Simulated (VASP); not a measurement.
# Al (Fm-3m) in VASP: notebook

Runs on Al. Level: r2SCAN. Tasks: single point, relaxation of cell and atoms.

All numbers are computed with VASP 6.6.1; they aren't measurements. Logs are shortened: lines on timing, memory, paths and dates and some standing lists are left out, and cuts for length are marked.

## (1) The cell of the first run

It takes space group Fm-3m (No. 225, cubic). Conventional cell: a = 3.991 Å, b = 3.991 Å, c = 3.991 Å, α = 90.00°, β = 90.00°, γ = 90.00°. Al (site symmetry m-3m) has 12 Al at 2.82 Å within 3.7 Å.

## (2) Single point, r2SCAN

File POSCAR:

```
Al
1.0
    0.0000000000      1.9956117513      1.9956117513
    1.9956117513      0.0000000000      1.9956117513
    1.9956117513      1.9956117513      0.0000000000
Al
1
Direct
    0.0000000000      0.0000000000      0.0000000000
```

File INCAR.step1:

```
ALGO = Normal ; EDIFF = 1E-5
ENCUT = 550 ; GGA = PE
GGA_COMPAT = F ; ISMEAR = 0
LASPH = T ; LCHARG = F
LREAL = F ; LWAVE = T
NBANDS = 8 ; NELM = 120
PREC = Accurate ; SIGMA = 0.1
```

File INCAR.step2:

```
ALGO = Normal ; EDIFF = 1E-6
ENCUT = 550 ; GGA_COMPAT = F
ISIF = 2 ; ISMEAR = 0
ISTART = 1 ; LASPH = T
LCHARG = F ; LMIXTAU = T
LREAL = F ; LWAVE = F
METAGGA = R2SCAN ; NBANDS = 8
NELM = 120 ; PREC = Accurate
SIGMA = 0.1
```

File KPOINTS:

```
k-points
0
Gamma
  24 24 24
```

Potentials or basis: VASP PAW PBE potentials, release 64 (Al).

Launch:

```bash
> cat potpaw_PBE.64/Al/POTCAR > POTCAR
> cp INCAR.step1 INCAR
> mpirun -np 1 vasp_std > vasp.out
> cp INCAR.step2 INCAR
> mpirun -np 1 vasp_std > vasp.out
```

OUTCAR:

```text
EDIFF = 1E-6
   ENCUT = 550
   ISIF = 2
   ISMEAR = 0
   ISTART = 1
   LASPH = T
   LREAL = F
   METAGGA = R2SCAN
   NELM = 120
   PREC = Accurate

 ion  position               nearest neighbor table
   1  0.000  0.000  0.000-

  LATTYP: Found a face centered cubic cell.
 ALAT       =     3.9912235026

  Lattice vectors:

 A1 = (   0.0000000000,   1.9956117513,   1.9956117513)
 A2 = (   1.9956117513,   0.0000000000,   1.9956117513)
 A3 = (   1.9956117513,   1.9956117513,   0.0000000000)

Analysis of symmetry for initial positions (statically):
=====================================================================
 Subroutine PRICEL returns:
 Original cell was already a primitive cell.

 Routine SETGRP: Setting up the symmetry group for a
 face centered cubic supercell.

 Subroutine GETGRP returns: Found 48 space group operations
 (whereof 48 operations were pure point group operations)
 out of a pool of 48 trial point group operations.

The static configuration has the point symmetry O_h .

Analysis of symmetry for dynamics (positions and initial velocities):
=====================================================================
 Subroutine PRICEL returns:
 Original cell was already a primitive cell.

 Routine SETGRP: Setting up the symmetry group for a
 face centered cubic supercell.

 Subroutine GETGRP returns: Found 48 space group operations
 (whereof 48 operations were pure point group operations)
 out of a pool of 48 trial point group operations.

The dynamic configuration has the point symmetry O_h .

 Subroutine INISYM returns: Found 48 space group operations
 (whereof 48 operations are pure point group operations),
 and found     1 'primitive' translations

----------------------------------------------------------------------------------------

                                     Primitive cell

  volume of cell :      15.8949

  direct lattice vectors                    reciprocal lattice vectors
     0.000000000  1.995611751  1.995611751    -0.250549737  0.250549737  0.250549737
     1.995611751  0.000000000  1.995611751     0.250549737 -0.250549737  0.250549737
     1.995611751  1.995611751  0.000000000     0.250549737  0.250549737 -0.250549737

  length of vectors
     2.822221204  2.822221204  2.822221204     0.433964875  0.433964875  0.433964875

  position of ions in fractional coordinates (direct lattice)
     0.000000000  0.000000000  0.000000000

  ion indices of the primitive-cell ions
   primitive index   ion index
                 1           1

[... 78 lines left out ...]
   ISYM   =      2    0-nonsym 1-usesym 2-fastsym
   POTIM  = 0.5000    time-step for ionic-motion
   TEBEG  =    0.0;   TEEND  =   0.0 temperature during run
   PSTRESS=    0.0 pullay stress
   NELECT =       3.0000    total number of electrons
   NUPDOWN=      -1.0000    fix difference up-down
   EMIN   =  10.00;   EMAX   =-10.00  energy-range for DOS
   EFERMI =   0.00;   METHOD = LEGACY
   ISMEAR =     0;   SIGMA  =   0.10  broadening in eV -4-tet -1-fermi 0-gaus
   EFERMI_NEDOS =   21; number of points for ismear=-14 and -15
   IALGO  =     38    algorithm
   IMIX   =      4    mixing-type and parameters
     AMIX     =   0.40;   BMIX     =  1.00
     AMIX_MAG =   1.60;   BMIX_MAG =  1.00
  volume/ion in A,a.u.               =      15.89       107.26
  Fermi-wavevector in a.u.,A,eV,Ry     =   0.939065  1.774576 11.998215  0.881844
  Thomas-Fermi vector in A             =   2.066340
   LORBIT       =      0    0 simple, 1 ext, 2 COOP (PROOUT), +10 PAW based schemes
   METAGGA = R2SCAN    functional components
   LHFCALC =     F    Hartree Fock is set to
   AEXX    =    0.0000 exact exchange contribution
   IVDW    =     0    specifies the selected vdW correction
   LEPSILON=     F    determine dielectric tensor
   LRPA    =     F    only Hartree local field effects (RPA)
 non-spin polarized calculation
 Gauss-broadening in eV      SIGMA  =   0.10
  energy-cutoff  :      550.00
  volume of cell :       15.89
 maximum number of plane-waves:       487
 NGX is ok and might be reduce to    24

 number of electron       3.0000000 magnetization

 Free energy of the ion-electron system (eV)
  ---------------------------------------------------
  ext. energy  EPLUGINS =         0.00000000
  ---------------------------------------------------
  free energy    TOTEN  =        -6.73869215 eV

  energy without entropy =       -6.73706572  energy(sigma->0) =       -6.73787893

 E-fermi :   8.4402     XC(G=0): -11.0461

 val. band max:        8.4317767003   @ k =  -0.2500   0.2917   0.1250
 cond. band min:       8.4776297259   @ k =  -0.2917   0.1667   0.0417
 fundamental gap:      0.0458530256
 Fermi energy:         8.4402018391

 k-point     1 :       0.0000    0.0000    0.0000
  band No.  band energies     occupation
      1      -3.6945      2.00000
      2      21.9467      0.00000
      3      21.9467      0.00000
      4      21.9467      0.00000
      5      24.1544      0.00000
      6      24.1544      0.00000
      7      24.1544      0.00000
      8      26.0455      0.00000
[... 243 lines left out ...]
 k-point    24 :       0.4583    0.0417    0.0000
  band No.  band energies     occupation
      1       2.0698      2.00000
      2       5.2604      2.00000
      3      19.5979      0.00000
      4      20.0710      0.00000
      5      21.0317      0.00000
      6      22.4534      0.00000
      7      25.0465      0.00000
      8      26.1040      0.00000

 [... further k-points ...]

------------------------ aborting loop because EDIFF is reached ----------------------------------------

  FORCE on cell =-STRESS in cart. coord.  units (eV):
  Direction    XX          YY          ZZ          XY          YZ          ZX
  --------------------------------------------------------------------------------------
  -------------------------------------------------------------------------------------
  Total       -0.0319833     -0.0319833     -0.0319833      0.0000000     -0.0000000      0.0000000
  in kB       -3.2238559     -3.2238559     -3.2238559      0.0000000     -0.0000000      0.0000000
  external PRESSURE =      -3.2238559 kB  Pullay stress =       0.0000000 kB

 VOLUME and BASIS-vectors are now :
 -----------------------------------------------------------------------------
  energy-cutoff  :      550.00
  volume of cell :       15.89
      direct lattice vectors                 reciprocal lattice vectors
     0.000000000  1.995611751  1.995611751    -0.250549737  0.250549737  0.250549737
     1.995611751  0.000000000  1.995611751     0.250549737 -0.250549737  0.250549737
     1.995611751  1.995611751  0.000000000     0.250549737  0.250549737 -0.250549737

 POSITION                                       TOTAL-FORCE (eV/Angst)
 -----------------------------------------------------------------------------------
      0.00000      0.00000      0.00000         0.000000      0.000000     -0.000000
 -----------------------------------------------------------------------------------
    total drift:                                0.000000      0.000000     -0.000000

  FREE ENERGIE OF THE ION-ELECTRON SYSTEM (eV)
  ---------------------------------------------------
  free  energy   TOTEN  =        -6.7386921529 eV

  energy  without entropy=       -6.7370657157  energy(sigma->0) =       -6.73787893
```

OUTCAR.step1:

```text
EDIFF = 1E-5
   ENCUT = 550
   GGA = PE
   ISMEAR = 0
   LASPH = T
[... 480 lines left out ...]

 POSITION                                       TOTAL-FORCE (eV/Angst)
 -----------------------------------------------------------------------------------
      0.00000      0.00000      0.00000         0.000000      0.000000      0.000000
 -----------------------------------------------------------------------------------
    total drift:                                0.000000     -0.000000     -0.000000

  FREE ENERGIE OF THE ION-ELECTRON SYSTEM (eV)
  ---------------------------------------------------
  free  energy   TOTEN  =        -3.7401767741 eV

  energy  without entropy=       -3.7379126691  energy(sigma->0) =       -3.73904472
```

OSZICAR.step1:

```text
N       E                     dE             d eps       ncg     rms          rms(c)
DAV:   1    -0.214875895081E+01   -0.21488E+01   -0.90259E+02  6624   0.217E+02
DAV:   2    -0.375552365457E+01   -0.16068E+01   -0.15597E+01  9152   0.200E+01
DAV:   3    -0.376350149344E+01   -0.79778E-02   -0.79716E-02  8696   0.158E+00
DAV:   4    -0.376352255061E+01   -0.21057E-04   -0.21057E-04 10136   0.707E-02
DAV:   5    -0.376352260273E+01   -0.52110E-07   -0.52313E-07  8856   0.215E-03    0.137E+00
DAV:   6    -0.375002104414E+01    0.13502E-01   -0.14918E-03  8816   0.185E-01    0.796E-01
DAV:   7    -0.374018090767E+01    0.98401E-02   -0.45113E-03  8752   0.301E-01    0.154E-01
DAV:   8    -0.374017677407E+01    0.41336E-05   -0.12768E-05  9576   0.257E-02
   1 F= -.37401768E+01 E0= -.37390447E+01  d E =-.226410E-02
```

It took 2.4 min on 1 thread of Intel Xeon (Emerald Rapids), shared host; peak memory 0.17 GiB.

Results:

- Free energy: -6.7387 eV
- Pressure: -0.3 GPa
- Band gap on the k mesh: zero (an odd number of electrons rules out a gap without spin polarisation)

Caveat: the PAW data sets were made with another functional, which shifts forces and pressure a little.

(Part 1 of 2 ends here.)

The gap in the log of VASP goes by the Fermi energy; the results here count the filled bands.